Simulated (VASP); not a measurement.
# Li3SeF in VASP: further runs

The runs below take Li3SeF through single point, relaxation of cell and atoms, with PBE, r2SCAN.

Everything below comes from runs of VASP 6.6.1. Logs are shortened: lines on timing, memory, paths and dates and some standing lists are left out, and cuts for length are marked.

## 1. The cell of the first run

Symmetry: Pm-3m, No. 221, cubic system. The conventional cell has a = 3.997 Å, b = 3.997 Å, c = 3.997 Å, α = 90.00°, β = 90.00°, γ = 90.00°. Li (site symmetry 4/mmm) has 2 F at 2.00 Å within 2.6 Å. Within 3.7 Å of Se (site symmetry m-3m) lie 12 Li at 2.83 Å and 8 F at 3.46 Å. F (site symmetry m-3m) has 6 Li at 2.00 Å within 2.6 Å.

## 2. Single point, PBE

The input, INCAR:

```
SYSTEM = Li3SeF
ALGO = Normal
EDIFF = 1E-6
ENCUT = 520
GGA = PE
ISIF = 2
ISMEAR = 0
LASPH = .True.
LCHARG = .False.
LREAL = .False.
LWAVE = .False.
NBANDS = 19
NELM = 60
PREC = Accurate
SIGMA = 0.02
```

The input, KPOINTS:

```
k-points
0
Gamma
  6 6 6
  0 0 0
```

The input, POSCAR:

```
Li3SeF
1.0
    3.9965616007      0.0000000000      0.0000000000
    0.0000000000      3.9965616007      0.0000000000
    0.0000000000      0.0000000000      3.9965616007
Li Se F
3 1 1
Direct
    0.5000000000      0.0000000000      0.0000000000
    0.0000000000      0.5000000000      0.0000000000
    0.0000000000      0.0000000000      0.5000000000
    0.5000000000      0.5000000000      0.5000000000
    0.0000000000      0.0000000000      0.0000000000
```

Potentials or basis: VASP PAW PBE potentials, release 64 (Li_sv, Se, F).

On the command line:

```bash
> cat potpaw_PBE.64/Li_sv/POTCAR potpaw_PBE.64/Se/POTCAR potpaw_PBE.64/F/POTCAR > POTCAR
> mpirun -np 1 vasp_std > vasp.out
```

OUTCAR:

```text
SYSTEM = Li3SeF
   EDIFF = 1E-6
   ENCUT = 520
   GGA = PE
   ISIF = 2
   ISMEAR = 0
   LASPH = .True.
   LREAL = .False.
   NELM = 60
   PREC = Accurate

 ion  position               nearest neighbor table
   1  0.500  0.000  0.000-   5 2.00   5 2.00
   2  0.000  0.500  0.000-   5 2.00   5 2.00
   3  0.000  0.000  0.500-   5 2.00   5 2.00
   4  0.500  0.500  0.500-
   5  0.000  0.000  0.000-   1 2.00   2 2.00   3 2.00   3 2.00   2 2.00   1 2.00

  LATTYP: Found a simple cubic cell.
 ALAT       =     3.9965616007

  Lattice vectors:

 A1 = (   3.9965616007,   0.0000000000,   0.0000000000)
 A2 = (   0.0000000000,   3.9965616007,   0.0000000000)
 A3 = (   0.0000000000,   0.0000000000,   3.9965616007)

Analysis of symmetry for initial positions (statically):
=====================================================================
 Subroutine PRICEL returns:
 Original cell was already a primitive cell.

 Routine SETGRP: Setting up the symmetry group for a
 simple cubic supercell.

 Subroutine GETGRP returns: Found 48 space group operations
 (whereof 48 operations were pure point group operations)
 out of a pool of 48 trial point group operations.

The static configuration has the point symmetry O_h .

Analysis of symmetry for dynamics (positions and initial velocities):
=====================================================================
 Subroutine PRICEL returns:
 Original cell was already a primitive cell.

 Routine SETGRP: Setting up the symmetry group for a
 simple cubic supercell.

 Subroutine GETGRP returns: Found 48 space group operations
 (whereof 48 operations were pure point group operations)
 out of a pool of 48 trial point group operations.

The dynamic configuration has the point symmetry O_h .

 Subroutine INISYM returns: Found 48 space group operations
 (whereof 48 operations are pure point group operations),
 and found     1 'primitive' translations

----------------------------------------------------------------------------------------

                                     Primitive cell

  volume of cell :      63.8351

  direct lattice vectors                    reciprocal lattice vectors
     3.996561601  0.000000000  0.000000000     0.250215085  0.000000000  0.000000000
     0.000000000  3.996561601  0.000000000     0.000000000  0.250215085  0.000000000
     0.000000000  0.000000000  3.996561601     0.000000000  0.000000000  0.250215085

  length of vectors
     3.996561601  3.996561601  3.996561601     0.250215085  0.250215085  0.250215085

  position of ions in fractional coordinates (direct lattice)
     0.500000000  0.000000000  0.000000000
     0.000000000  0.500000000  0.000000000
     0.000000000  0.000000000  0.500000000
     0.500000000  0.500000000  0.500000000
     0.000000000  0.000000000  0.000000000

  ion indices of the primitive-cell ions
   primitive index   ion index
                 1           1
                 2           2
                 3           3
                 4           4
                 5           5

----------------------------------------------------------------------------------------

 KPOINTS: k-points

Automatic generation of k-mesh.
 Grid dimensions read from file:
 generate k-points for:    6    6    6

 Generating k-lattice:

  Cartesian coordinates                     Fractional coordinates (reciprocal lattice)
     0.041702514  0.000000000  0.000000000     0.166666667  0.000000000  0.000000000
     0.000000000  0.041702514  0.000000000     0.000000000  0.166666667  0.000000000
     0.000000000  0.000000000  0.041702514     0.000000000  0.000000000  0.166666667

  Length of vectors
     0.041702514  0.041702514  0.041702514

  Shift w.r.t. Gamma in fractional coordinates (k-lattice)
     0.000000000  0.000000000  0.000000000

 Subroutine IBZKPT returns following result:
 ===========================================

 Found     20 irreducible k-points:

 Following reciprocal coordinates:
            Coordinates               Weight
  0.000000  0.000000  0.000000      1.000000
  0.166667  0.000000  0.000000      6.000000
  0.333333  0.000000  0.000000      6.000000
  0.500000  0.000000  0.000000      3.000000
  0.166667  0.166667  0.000000     12.000000
  0.333333  0.166667  0.000000     24.000000
[... 12 lines left out ...]
  0.500000  0.500000  0.333333      6.000000
  0.500000  0.500000  0.500000      1.000000
   k-points           NKPTS =     20   k-points in BZ     NKDIM =     20   number of bands    NBANDS=     19
   number of dos      NEDOS =    301   number of ions     NIONS =      5
   total plane-waves  NPLWV =  27000
   dimension x,y,z NGX =    30 NGY =   30 NGZ =   30
   dimension x,y,z NGXF=    60 NGYF=   60 NGZF=   60
   ions per type =               3   1   1
   NGX,Y,Z   is equivalent  to a cutoff of  12.48, 12.48, 12.48 a.u.
   NGXF,Y,Z  is equivalent  to a cutoff of  24.96, 24.96, 24.96 a.u.
 SYSTEM =  Li3SeF
   PREC   = accura    normal or accurate (medium, high low for compatibility)
   ISTART =      0    job   : 0-new  1-cont  2-samecut
   ICHARG =      2    charge: 1-file 2-atom 10-const
   ISPIN  =      1    spin polarized calculation?
   LNONCOLLINEAR =      F non collinear calculations
   LSORBIT =      F    spin-orbit coupling
   LASPH  =      T    aspherical Exc in radial PAW
   ENCUT  =  520.0 eV  38.22 Ry    6.18 a.u.   7.43  7.43  7.43*2*pi/ulx,y,z
   NELM   =     60;   NELMIN=  2; NELMDL= -5     # of ELM steps
   EDIFF  = 0.1E-05   stopping-criterion for ELM
   LREAL  =      F    real-space projection
   EDIFFG = 0.1E-04   stopping-criterion for IOM
   NSW    =      0    number of steps for IOM
   IBRION =     -1    ionic relax: 0-MD 1-quasi-New 2-CG
   NFREE  =      0    steps in history (QN), initial steepest desc. (CG)
   ISIF   =      2    stress and relaxation
   ISYM   =      2    0-nonsym 1-usesym 2-fastsym
   POTIM  = 0.5000    time-step for ionic-motion
   TEBEG  =    0.0;   TEEND  =   0.0 temperature during run
   PSTRESS=    0.0 pullay stress
   NELECT =      22.0000    total number of electrons
   NUPDOWN=      -1.0000    fix difference up-down
   EMIN   =  10.00;   EMAX   =-10.00  energy-range for DOS
   EFERMI =   0.00;   METHOD = LEGACY
   ISMEAR =     0;   SIGMA  =   0.02  broadening in eV -4-tet -1-fermi 0-gaus
   EFERMI_NEDOS =   21; number of points for ismear=-14 and -15
   IALGO  =     38    algorithm
   IMIX   =      4    mixing-type and parameters
     AMIX     =   0.40;   BMIX     =  1.00
     AMIX_MAG =   1.60;   BMIX_MAG =  1.00
  volume/ion in A,a.u.               =      12.77        86.16
  Fermi-wavevector in a.u.,A,eV,Ry     =   1.147790  2.169009 17.924622  1.317423
  Thomas-Fermi vector in A             =   2.284468
   LORBIT       =      0    0 simple, 1 ext, 2 COOP (PROOUT), +10 PAW based schemes
   GGA     = PE    functional components
   LHFCALC =     F    Hartree Fock is set to
   AEXX    =    0.0000 exact exchange contribution
   IVDW    =     0    specifies the selected vdW correction
   LEPSILON=     F    determine dielectric tensor
   LRPA    =     F    only Hartree local field effects (RPA)
 non-spin polarized calculation
 Gauss-broadening in eV      SIGMA  =   0.02
  energy-cutoff  :      520.00
  volume of cell :       63.84
 maximum number of plane-waves:      1743
 NGX is ok and might be reduce to    30

 number of electron      21.9999950 magnetization

 Free energy of the ion-electron system (eV)
  ---------------------------------------------------
  ext. energy  EPLUGINS =         0.00000000
  ---------------------------------------------------
  free energy    TOTEN  =       -20.49788193 eV

  energy without entropy =      -20.49788193  energy(sigma->0) =      -20.49788193

 E-fermi :   2.7150     XC(G=0):  -9.2144

 val. band max:        2.6228453096   @ k =   0.5000   0.5000   0.0000
 cond. band min:       6.3806367063   @ k =   0.0000   0.0000   0.0000
 fundamental gap:      3.7577913967
 Fermi energy:         2.7150301504

 k-point     1 :       0.0000    0.0000    0.0000
  band No.  band energies     occupation
      1     -42.8631      2.00000
      2     -42.8117      2.00000
      3     -42.8117      2.00000
      4     -21.4921      2.00000
      5      -8.9923      2.00000
      6      -3.5165      2.00000
[... 11 lines left out ...]
     18      13.3137      0.00000
     19      13.3137      0.00000

 k-point     2 :       0.1667    0.0000    0.0000
  band No.  band energies     occupation
      1     -42.8600      2.00000
      2     -42.8145      2.00000
      3     -42.8116      2.00000
      4     -21.4988      2.00000
      5      -8.9580      2.00000
      6      -3.4876      2.00000
[... 11 lines left out ...]
     18      12.7973      0.00000
     19      12.7973      0.00000

 k-point     3 :       0.3333    0.0000    0.0000
  band No.  band energies     occupation
      1     -42.8520      2.00000
      2     -42.8217      2.00000
      3     -42.8115      2.00000
      4     -21.5122      2.00000
      5      -8.8867      2.00000
      6      -3.4287      2.00000
[... 11 lines left out ...]
     18      12.6924      0.00000
     19      12.6924      0.00000

 k-point     4 :       0.5000    0.0000    0.0000
  band No.  band energies     occupation
      1     -42.8457      2.00000
      2     -42.8275      2.00000
      3     -42.8113      2.00000
      4     -21.5185      2.00000
      5      -8.8496      2.00000
      6      -3.3986      2.00000
[... 319 lines left out ...]
     18      12.9389      0.00000
     19      15.7878      0.00000

 k-point    19 :       0.5000    0.5000    0.3333
  band No.  band energies     occupation
      1     -42.8274      2.00000
      2     -42.8271      2.00000
      3     -42.8271      2.00000
      4     -21.5687      2.00000
      5      -8.3117      2.00000
      6      -3.2558      2.00000
[... 11 lines left out ...]
     18      12.6995      0.00000
     19      17.0939      0.00000

 k-point    20 :       0.5000    0.5000    0.5000
  band No.  band energies     occupation
      1     -42.8271      2.00000
      2     -42.8271      2.00000
      3     -42.8271      2.00000
      4     -21.5760      2.00000
      5      -8.2272      2.00000
      6      -3.1843      2.00000
[... 11 lines left out ...]
     18      12.5129      0.00000
     19      17.5186      0.00000

------------------------ aborting loop because EDIFF is reached ----------------------------------------

  FORCE on cell =-STRESS in cart. coord.  units (eV):
  Direction    XX          YY          ZZ          XY          YZ          ZX
  --------------------------------------------------------------------------------------
  -------------------------------------------------------------------------------------
  Total       -0.0631698     -0.0631698     -0.0631698     -0.0000000      0.0000000      0.0000000
  in kB       -1.5854785     -1.5854785     -1.5854785     -0.0000000      0.0000000      0.0000000
  external PRESSURE =      -1.5854785 kB  Pullay stress =       0.0000000 kB

 VOLUME and BASIS-vectors are now :
 -----------------------------------------------------------------------------
  energy-cutoff  :      520.00
  volume of cell :       63.84
      direct lattice vectors                 reciprocal lattice vectors
     3.996561601  0.000000000  0.000000000     0.250215085  0.000000000  0.000000000
     0.000000000  3.996561601  0.000000000     0.000000000  0.250215085  0.000000000
     0.000000000  0.000000000  3.996561601     0.000000000  0.000000000  0.250215085

 POSITION                                       TOTAL-FORCE (eV/Angst)
 -----------------------------------------------------------------------------------
      1.99828      0.00000      0.00000         0.000000      0.000000      0.000000
      0.00000      1.99828      0.00000         0.000000      0.000000      0.000000
      0.00000      0.00000      1.99828         0.000000      0.000000      0.000000
      1.99828      1.99828      1.99828         0.000000      0.000000      0.000000
      0.00000      0.00000      0.00000         0.000000      0.000000      0.000000
 -----------------------------------------------------------------------------------
    total drift:                                0.000000     -0.000000      0.000000

  FREE ENERGIE OF THE ION-ELECTRON SYSTEM (eV)
  ---------------------------------------------------
  free  energy   TOTEN  =       -20.4978819282 eV

  energy  without entropy=      -20.4978819282  energy(sigma->0) =      -20.49788193
```

It took 24 s on 1 thread of Intel Xeon Platinum 8259CL at 2.50GHz (Skylake/Cascade Lake), shared host; peak memory 0.18 GiB.

What came out:

| Property | Result |
| --- | --- |
| Free energy | -20.4979 eV |
| Band gap on the k mesh | 3.76 eV (least direct gap 4.06 eV) |

Caveat: the cutoff is under 1.25 times the usual one of these potentials, so pressure, stress and relaxed cells hold a basis-set (Pulay) error.

## 3. Single point, r2SCAN

POSCAR is that of step 2.

The input, INCAR.step1:

```
ALGO     = Normal         # electronic algorithm
EDIFF    = 1E-4           # SCF threshold, eV
ENCUT    = 520            # plane-wave cutoff, eV
GGA      = PE             # functional
ISMEAR   = 0              # smearing method
LASPH    = T              # aspherical terms in the spheres
LCHARG   = F              # write CHGCAR
LREAL    = F              # projectors in reciprocal space
LWAVE    = T              # write WAVECAR
NBANDS   = 19             # bands
NELM     = 100            # most SCF steps
PREC     = Accurate       # precision mode
SIGMA    = 0.02           # smearing width, eV
```

The input, INCAR.step2:

```
ALGO     = Normal         # electronic algorithm
EDIFF    = 1E-6           # SCF threshold, eV
ENCUT    = 520            # plane-wave cutoff, eV
ISIF     = 2              # what is computed and relaxed
ISMEAR   = 0              # smearing method
ISTART   = 1            
LASPH    = T              # aspherical terms in the spheres
LCHARG   = T              # write CHGCAR
LELF     = T              # ELF
LMIXTAU  = T            
LREAL    = F              # projectors in reciprocal space
LVHAR    = T            
LWAVE    = F              # write WAVECAR
METAGGA  = R2SCAN         # meta-GGA
NBANDS   = 19             # bands
NELM     = 100            # most SCF steps
PREC     = Accurate       # precision mode
SIGMA    = 0.02           # smearing width, eV
```

The input, KPOINTS:

```
k-points
0
Gamma
  6 6 6
```

Potentials or basis: VASP PAW PBE potentials, release 64 (Li_sv, Se, F).

On the command line:

```bash
> cat potpaw_PBE.64/Li_sv/POTCAR potpaw_PBE.64/Se/POTCAR potpaw_PBE.64/F/POTCAR > POTCAR
> cp INCAR.step1 INCAR
> mpirun -np 1 vasp_std > vasp.out
> cp INCAR.step2 INCAR
> mpirun -np 1 vasp_std > vasp.out
```

Wall time 1.8 min (1 thread of Intel Xeon Platinum 8259CL at 2.50GHz (Skylake/Cascade Lake), shared host); peak memory 0.18 GiB.

It converged, with:

| Item | Value |
| --- | --- |
| Free energy | -35.0239 eV |
| Band gap on the k mesh | 4.74 eV (least direct gap 4.81 eV) |

Levels at points of the mesh, in eV from the valence-band top:
| k point | band 7 | band 8 | band 9 | band 10 | band 11 | band 12 | band 13 | band 14 | band 15 | band 16 |
| --- | --- | --- | --- | --- | --- | --- | --- | --- | --- | --- |
| (0.00, 0.00, 0.00) | -6.42 | -6.42 | -0.65 | -0.65 | -0.65 | 4.74 | 6.26 | 6.26 | 11.02 | 11.02 |
| (0.50, 0.00, 0.00) | -6.31 | -5.99 | -2.84 | -0.50 | -0.50 | 5.74 | 5.76 | 7.33 | 7.33 | 9.27 |
| (0.50, 0.50, 0.00) | -6.31 | -6.25 | -2.22 | -2.22 | 0.00 | 4.81 | 4.82 | 7.10 | 7.10 | 11.83 |
| (0.50, 0.50, 0.50) | -6.08 | -6.08 | -2.71 | -2.71 | -2.71 | 6.93 | 6.93 | 6.93 | 7.61 | 10.97 |

Caveat: the cutoff is under 1.25 times the usual one of these potentials, so pressure, stress and relaxed cells hold a basis-set (Pulay) error; the PAW data sets were made with another functional, which shifts forces and pressure a little. A k mesh can miss the band edges.

(Continued in part 2 of 3.)
